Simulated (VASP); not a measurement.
# Si2Sn3 (P6/mmm) in VASP: notebook

The runs below take Si2Sn3 through single point, with PBE.

Program: VASP 6.6.1. These are calculated values, not measurements. Logs are shortened: lines on timing, memory, paths and dates and some standing lists are left out, and cuts for length are marked.

## 1. The cell of the first run

It takes space group P6/mmm (No. 191, hexagonal). The conventional cell has a = 5.223 Å, b = 5.223 Å, c = 5.408 Å, α = 90.00°, β = 90.00°, γ = 120.00°. Within 3.6 Å of Si (site symmetry -6m2) lie 5 Sn at 2.70 to 3.02 Å and 3 Si at 3.02 Å. Within 4.1 Å of Sn (site symmetry 6/mmm) lie 6 Si at 3.02 Å and 12 Sn at 4.05 Å. Sn (site symmetry -6m2) has 2 Si at 2.70 Å and 3 Sn at 3.02 Å within 3.6 Å.

The cell was generated, and may not be a known phase.

## 2. Single point, PBE

Input file INCAR:

```
PREC = Accurate
ENCUT = 500
EDIFF = 1E-6
ISMEAR = 0
SIGMA = 0.2
LREAL = False
LASPH = True
NELM = 120
ALGO = Normal
ISIF = 2
LWAVE = False
LCHARG = False
GGA = PE
NBANDS = 33
GGA_COMPAT = False
```

Input file KPOINTS:

```
regular mesh
0
Gamma
  3 3 4
```

Input file POSCAR:

```
Si2Sn3
1.0
    5.2232189340      0.0000000000      0.0000000000
   -2.6116094670      4.5234402864      0.0000000000
    0.0000000000      0.0000000000      5.4076587958
Si Sn
2 3
Direct
    0.3333333333      0.6666666667      0.0000000000
    0.6666666667      0.3333333333      0.0000000000
    0.0000000000      0.0000000000      0.0000000000
    0.3333333333      0.6666666667      0.5000000000
    0.6666666667      0.3333333333      0.5000000000
```

Potentials or basis: VASP PAW PBE potentials, release 64 (Si, Sn_d).

The run is started by

```console
> cat potpaw_PBE.64/Si/POTCAR potpaw_PBE.64/Sn_d/POTCAR > POTCAR
> mpirun -np 1 vasp_std > vasp.out
```

OUTCAR:

```text
PREC = Accurate
   ENCUT = 500
   EDIFF = 1E-6
   ISMEAR = 0
   LREAL = False
   LASPH = True
   NELM = 120
   ISIF = 2
   GGA = PE

 ion  position               nearest neighbor table
   1  0.333  0.667  0.000-   4 2.70   4 2.70   3 3.02   2 3.02   2 3.02   3 3.02   3 3.02   2 3.02

   2  0.667  0.333  0.000-   5 2.70   5 2.70   1 3.02   3 3.02   1 3.02   3 3.02   3 3.02   1 3.02

   3  0.000  0.000  0.000-   1 3.02   2 3.02   2 3.02   1 3.02   2 3.02   1 3.02
   4  0.333  0.667  0.500-   1 2.70   1 2.70   5 3.02   5 3.02   5 3.02
   5  0.667  0.333  0.500-   2 2.70   2 2.70   4 3.02   4 3.02   4 3.02

  LATTYP: Found a hexagonal cell.
 ALAT       =     5.2232189340
 C/A-ratio  =     1.0353115319

  Lattice vectors:

 A1 = (   5.2232189340,   0.0000000000,   0.0000000000)
 A2 = (  -2.6116094670,   4.5234402864,   0.0000000000)
 A3 = (   0.0000000000,   0.0000000000,   5.4076587958)

Analysis of symmetry for initial positions (statically):
=====================================================================
 Subroutine PRICEL returns:
 Original cell was already a primitive cell.

 Routine SETGRP: Setting up the symmetry group for a
 hexagonal supercell.

 Subroutine GETGRP returns: Found 24 space group operations
 (whereof 24 operations were pure point group operations)
 out of a pool of 24 trial point group operations.

The static configuration has the point symmetry D_6h.

Analysis of symmetry for dynamics (positions and initial velocities):
=====================================================================
 Subroutine PRICEL returns:
 Original cell was already a primitive cell.

 Routine SETGRP: Setting up the symmetry group for a
 hexagonal supercell.

 Subroutine GETGRP returns: Found 24 space group operations
 (whereof 24 operations were pure point group operations)
 out of a pool of 24 trial point group operations.

The dynamic configuration has the point symmetry D_6h.

 Subroutine INISYM returns: Found 24 space group operations
 (whereof 24 operations are pure point group operations),
 and found     1 'primitive' translations

----------------------------------------------------------------------------------------

                                     Primitive cell

  volume of cell :     127.7663

  direct lattice vectors                    reciprocal lattice vectors
     5.223218934  0.000000000  0.000000000     0.191452821  0.110535338  0.000000000
    -2.611609467  4.523440286  0.000000000     0.000000000  0.221070676  0.000000000
     0.000000000  0.000000000  5.407658796     0.000000000  0.000000000  0.184922910

  length of vectors
     5.223218934  5.223218934  5.407658796     0.221070676  0.221070676  0.184922910

  position of ions in fractional coordinates (direct lattice)
     0.333333333  0.666666667  0.000000000
     0.666666667  0.333333333  0.000000000
     0.000000000  0.000000000  0.000000000
     0.333333333  0.666666667  0.500000000
     0.666666667  0.333333333  0.500000000

  ion indices of the primitive-cell ions
   primitive index   ion index
                 1           1
                 2           2
                 3           3
                 4           4
                 5           5

----------------------------------------------------------------------------------------

 KPOINTS: regular mesh

Automatic generation of k-mesh.
 Grid dimensions read from file:
 generate k-points for:    3    3    4

 Generating k-lattice:

  Cartesian coordinates                     Fractional coordinates (reciprocal lattice)
     0.063817607  0.036845113  0.000000000     0.333333333  0.000000000  0.000000000
     0.000000000  0.073690225  0.000000000     0.000000000  0.333333333  0.000000000
     0.000000000  0.000000000  0.046230727     0.000000000  0.000000000  0.250000000

  Length of vectors
     0.073690225  0.073690225  0.046230727

  Shift w.r.t. Gamma in fractional coordinates (k-lattice)
     0.000000000  0.000000000  0.000000000

 Subroutine IBZKPT returns following result:
 ===========================================

 Found      9 irreducible k-points:

 Following reciprocal coordinates:
            Coordinates               Weight
  0.000000  0.000000  0.000000      1.000000
  0.333333  0.000000  0.000000      6.000000
  0.333333  0.333333  0.000000      2.000000
  0.000000  0.000000  0.250000      2.000000
  0.333333  0.000000  0.250000     12.000000
  0.333333  0.333333  0.250000      4.000000
  0.000000  0.000000  0.500000      1.000000
  0.333333  0.000000  0.500000      6.000000
  0.333333  0.333333  0.500000      2.000000
   k-points           NKPTS =      9   k-points in BZ     NKDIM =      9   number of bands    NBANDS=     33
   number of dos      NEDOS =    301   number of ions     NIONS =      5
   total plane-waves  NPLWV =  64000
   dimension x,y,z NGX =    40 NGY =   40 NGZ =   40
   dimension x,y,z NGXF=    80 NGYF=   80 NGZF=   80
   ions per type =               2   3
   NGX,Y,Z   is equivalent  to a cutoff of  12.73, 12.73, 12.30 a.u.
   NGXF,Y,Z  is equivalent  to a cutoff of  25.46, 25.46, 24.59 a.u.
 SYSTEM =  unknown system
   PREC   = accura    normal or accurate (medium, high low for compatibility)
   ISTART =      0    job   : 0-new  1-cont  2-samecut
   ICHARG =      2    charge: 1-file 2-atom 10-const
   ISPIN  =      1    spin polarized calculation?
   LNONCOLLINEAR =      F non collinear calculations
   LSORBIT =      F    spin-orbit coupling
   LASPH  =      T    aspherical Exc in radial PAW
   ENCUT  =  500.0 eV  36.75 Ry    6.06 a.u.   9.52  9.52  9.86*2*pi/ulx,y,z
   NELM   =    120;   NELMIN=  2; NELMDL= -5     # of ELM steps
   EDIFF  = 0.1E-05   stopping-criterion for ELM
   LREAL  =      F    real-space projection
   EDIFFG = 0.1E-04   stopping-criterion for IOM
   NSW    =      0    number of steps for IOM
   IBRION =     -1    ionic relax: 0-MD 1-quasi-New 2-CG
   NFREE  =      0    steps in history (QN), initial steepest desc. (CG)
   ISIF   =      2    stress and relaxation
   ISYM   =      2    0-nonsym 1-usesym 2-fastsym
   POTIM  = 0.5000    time-step for ionic-motion
   TEBEG  =    0.0;   TEEND  =   0.0 temperature during run
   PSTRESS=    0.0 pullay stress
   NELECT =      50.0000    total number of electrons
   NUPDOWN=      -1.0000    fix difference up-down
   EMIN   =  10.00;   EMAX   =-10.00  energy-range for DOS
   EFERMI =   0.00;   METHOD = LEGACY
   ISMEAR =     0;   SIGMA  =   0.20  broadening in eV -4-tet -1-fermi 0-gaus
   EFERMI_NEDOS =   21; number of points for ismear=-14 and -15
   IALGO  =     38    algorithm
   IMIX   =      4    mixing-type and parameters
     AMIX     =   0.40;   BMIX     =  1.00
     AMIX_MAG =   1.60;   BMIX_MAG =  1.00
  volume/ion in A,a.u.               =      25.55       172.44
  Fermi-wavevector in a.u.,A,eV,Ry     =   1.197455  2.262863 19.509389  1.433900
  Thomas-Fermi vector in A             =   2.333370
   LORBIT       =      0    0 simple, 1 ext, 2 COOP (PROOUT), +10 PAW based schemes
   GGA     = PE    functional components
   LHFCALC =     F    Hartree Fock is set to
   AEXX    =    0.0000 exact exchange contribution
   IVDW    =     0    specifies the selected vdW correction
   LEPSILON=     F    determine dielectric tensor
   LRPA    =     F    only Hartree local field effects (RPA)
 non-spin polarized calculation
 Gauss-broadening in eV      SIGMA  =   0.20
  energy-cutoff  :      500.00
  volume of cell :      127.77
 maximum number of plane-waves:      3264
 NGX is ok and might be reduce to    40

 number of electron      50.0000014 magnetization

 Free energy of the ion-electron system (eV)
  ---------------------------------------------------
  ext. energy  EPLUGINS =         0.00000000
  ---------------------------------------------------
  free energy    TOTEN  =       -20.38337908 eV

  energy without entropy =      -20.33440198  energy(sigma->0) =      -20.35889053

 E-fermi :   6.4928     XC(G=0):  -9.8317

 val. band max:        6.4017470351   @ k =   0.3333   0.3333   0.5000
 cond. band min:       6.5631818606   @ k =   0.3333   0.3333   0.0000
 fundamental gap:      0.1614348254
 Fermi energy:         6.4927659575

 k-point     1 :       0.0000    0.0000    0.0000
  band No.  band energies     occupation
      1     -14.7503      2.00000
      2     -14.7047      2.00000
      3     -14.7047      2.00000
      4     -14.6152      2.00000
      5     -14.6152      2.00000
      6     -14.6119      2.00000
[... 25 lines left out ...]
     32      11.4475      0.00000
     33      11.4475      0.00000

 k-point     2 :       0.3333    0.0000    0.0000
  band No.  band energies     occupation
      1     -14.7478      2.00000
      2     -14.7059      2.00000
      3     -14.7049      2.00000
      4     -14.6366      2.00000
      5     -14.6307      2.00000
      6     -14.6169      2.00000
[... 25 lines left out ...]
     32      11.5529      0.00000
     33      11.6830      0.00000

 k-point     3 :       0.3333    0.3333    0.0000
  band No.  band energies     occupation
      1     -14.7471      2.00000
      2     -14.7054      2.00000
      3     -14.7054      2.00000
      4     -14.6754      2.00000
      5     -14.6163      2.00000
      6     -14.6163      2.00000
[... 25 lines left out ...]
     32      12.3784      0.00000
     33      12.6327      0.00000

 k-point     4 :       0.0000    0.0000    0.2500
  band No.  band energies     occupation
      1     -14.7493      2.00000
      2     -14.7047      2.00000
      3     -14.7047      2.00000
      4     -14.6169      2.00000
      5     -14.6169      2.00000
      6     -14.6101      2.00000
[... 133 lines left out ...]
     32      11.7812      0.00000
     33      12.2825      0.00000

 k-point     8 :       0.3333    0.0000    0.5000
  band No.  band energies     occupation
      1     -14.7467      2.00000
      2     -14.7051      2.00000
      3     -14.7050      2.00000
      4     -14.6352      2.00000
      5     -14.6298      2.00000
      6     -14.6164      2.00000
[... 25 lines left out ...]
     32      10.8693      0.00000
     33      11.1651      0.00000

 k-point     9 :       0.3333    0.3333    0.5000
  band No.  band energies     occupation
      1     -14.7459      2.00000
      2     -14.7048      2.00000
      3     -14.7048      2.00000
      4     -14.6759      2.00000
      5     -14.6143      2.00000
      6     -14.6143      2.00000
[... 25 lines left out ...]
     32      11.0753      0.00000
     33      12.5289      0.00000

------------------------ aborting loop because EDIFF is reached ----------------------------------------

  FORCE on cell =-STRESS in cart. coord.  units (eV):
  Direction    XX          YY          ZZ          XY          YZ          ZX
  --------------------------------------------------------------------------------------
  -------------------------------------------------------------------------------------
  Total       -0.0475320     -0.0475320     -0.0264189      0.0000000      0.0000000      0.0000000
  in kB       -0.5960461     -0.5960461     -0.3312906      0.0000000      0.0000000      0.0000000
  external PRESSURE =      -0.5077943 kB  Pullay stress =       0.0000000 kB

 VOLUME and BASIS-vectors are now :
 -----------------------------------------------------------------------------
  energy-cutoff  :      500.00
  volume of cell :      127.77
      direct lattice vectors                 reciprocal lattice vectors
     5.223218934  0.000000000  0.000000000     0.191452821  0.110535338  0.000000000
    -2.611609467  4.523440286  0.000000000     0.000000000  0.221070676  0.000000000
     0.000000000  0.000000000  5.407658796     0.000000000  0.000000000  0.184922910

 POSITION                                       TOTAL-FORCE (eV/Angst)
 -----------------------------------------------------------------------------------
     -0.00000      3.01563      0.00000        -0.000000      0.000000     -0.000000
      2.61161      1.50781      0.00000         0.000000      0.000000      0.000000
      0.00000      0.00000      0.00000         0.000000      0.000000      0.000000
     -0.00000      3.01563      2.70383         0.000000      0.000000      0.000000
      2.61161      1.50781      2.70383        -0.000000      0.000000     -0.000000
 -----------------------------------------------------------------------------------
    total drift:                               -0.000000      0.000000      0.000000

  FREE ENERGIE OF THE ION-ELECTRON SYSTEM (eV)
  ---------------------------------------------------
  free  energy   TOTEN  =       -20.3833790813 eV

  energy  without entropy=      -20.3344019792  energy(sigma->0) =      -20.35889053
```

Run time: 47 s. Hardware: 1 thread of Intel Xeon (Emerald Rapids), shared host; peak memory 0.25 GiB.

Results:

```
Free energy            : -20.3834 eV
Pressure               : -0.1 GPa
Band gap on the k mesh : zero (bands 25 and 26 overlap by 2.80 eV)
```

Levels at points of the mesh, in eV from the Fermi level:
| k point | band 21 | band 22 | band 23 | band 24 | band 25 | band 26 | band 27 | band 28 | band 29 | band 30 |
| --- | --- | --- | --- | --- | --- | --- | --- | --- | --- | --- |
| (0.00, 0.00, 0.00) | -2.74 | -2.74 | -1.97 | -1.97 | -0.99 | -0.64 | 0.82 | 0.82 | 2.33 | 3.55 |
| (0.00, 0.00, 0.50) | -1.81 | -1.81 | -1.67 | -1.67 | -1.15 | -1.15 | 0.49 | 1.46 | 1.81 | 1.90 |

Caveat: the k points lie up to 0.46 Å⁻¹ apart, too coarse for converged energies and pressures of a metal; spin-orbit coupling is left out, which moves the levels of the heavy elements.

(Part 1 of 2 ends here.)

The gap in the log of VASP goes by the Fermi energy; the results here count the filled bands.